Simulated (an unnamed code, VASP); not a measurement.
Rb: VASP beside the unnamed code

File INCAR:

```
SYSTEM = Rb
PREC     = Accurate       ! precision mode
ENCUT    = 520            ! plane-wave cutoff, eV
EDIFF    = 1E-6           ! SCF threshold, eV
ISMEAR   = 0              ! smearing method
SIGMA    = 0.2            ! smearing width, eV
LREAL    = .FALSE.        ! projectors in reciprocal space
LASPH    = .TRUE.         ! aspherical terms in the spheres
NELM     = 100            ! most SCF steps
ALGO     = Normal         ! electronic algorithm
ISIF     = 2              ! what is computed and relaxed
LWAVE    = .FALSE.        ! write WAVECAR
LCHARG   = .FALSE.        ! write CHGCAR
LDIPOL   = .TRUE.       
IDIPOL   = 3            
DIPOL    = 0.5 0.5 0.267
GGA      = PE             ! functional
NBANDS   = 26             ! bands
```

Contents of KPOINTS:

```
regular mesh
0
G
  4 6 1
  0 0 0
```

The input POSCAR:

```
Rb
1.0
    9.4544773226      0.0000000000      0.0000000000
    0.0000000000      4.7272386613      0.0000000000
    0.0000000000      0.0000000000     31.7945025011
Rb
4
Direct
    0.0000000000      0.5000000000      0.2067648550
    0.5000000000      0.5000000000      0.2067648550
    0.2500000000      0.0000000000      0.3279187746
    0.7500000000      0.0000000000      0.3279187746
```

Input for the unnamed code:

```yaml
crystal:
  lattice:
    - [9.4544773226, 0.0, 0.0]
    - [0.0, 4.7272386613, 0.0]
    - [0.0, 0.0, 31.7945025011]
  atoms:
    - { symbol: Rb, position: [0.0, 0.5, 0.206764855] }
    - { symbol: Rb, position: [0.5, 0.5, 0.206764855] }
    - { symbol: Rb, position: [0.25, 0.0, 0.3279187746] }
    - { symbol: Rb, position: [0.75, 0.0, 0.3279187746] }
  periodic: [true, true, false]
basis:
  ecutwfc: 420
kpoints:
  mp_grid: { grid: [4, 6, 1] }
hamiltonian:
  xc: pbe
scf:
  occupations: { method: gaussian, width: 0.2 }
  lower_state_search: "off"
output:
  forces: true
  stress: true
  eigenvalues: true
```

Alike in both runs: task single point; functional PBE; k mesh 4 × 6 × 1; occupations gaussian, width 0.2 eV; no spin polarisation.

|  | VASP | unnamed code |
| --- | --- | --- |
| version | VASP 6.6.1 | unnamed code |
| potentials or method | VASP PAW PBE potentials, release 64 (Rb_sv) | scalar-relativistic, plane waves, PAW |
| plane-wave cutoff (eV) | 520 | 420 |
| valence electrons in the cell | 36 | 36 |

|  | VASP | unnamed code | unnamed code less VASP |
| --- | --- | --- | --- |
| gap on the k mesh at the Fermi level (eV) | none | none | - |
| rms of the force components (eV/Å) | 0.004 | 0.004 | -0.0001 |

Atom by atom the forces differ by 0.000 eV/Å (rms over components). A gap of «none» marks a metal or a gap that the smearing closes.

How long it took:

- unnamed code: 22 s of wall time on 1 thread of an Arm Neoverse V2, started by `dft run input.yaml --threads 1 --pin off --max-ram 2560MiB --backend cpu --events-out ev --progress --plain --runs-dir out`.

Each time is that of a single run on a host shared with other jobs, which can slow it. A run may also have computed things that aren't shown. The unnamed code was a development build. These times show the scale of the cost.
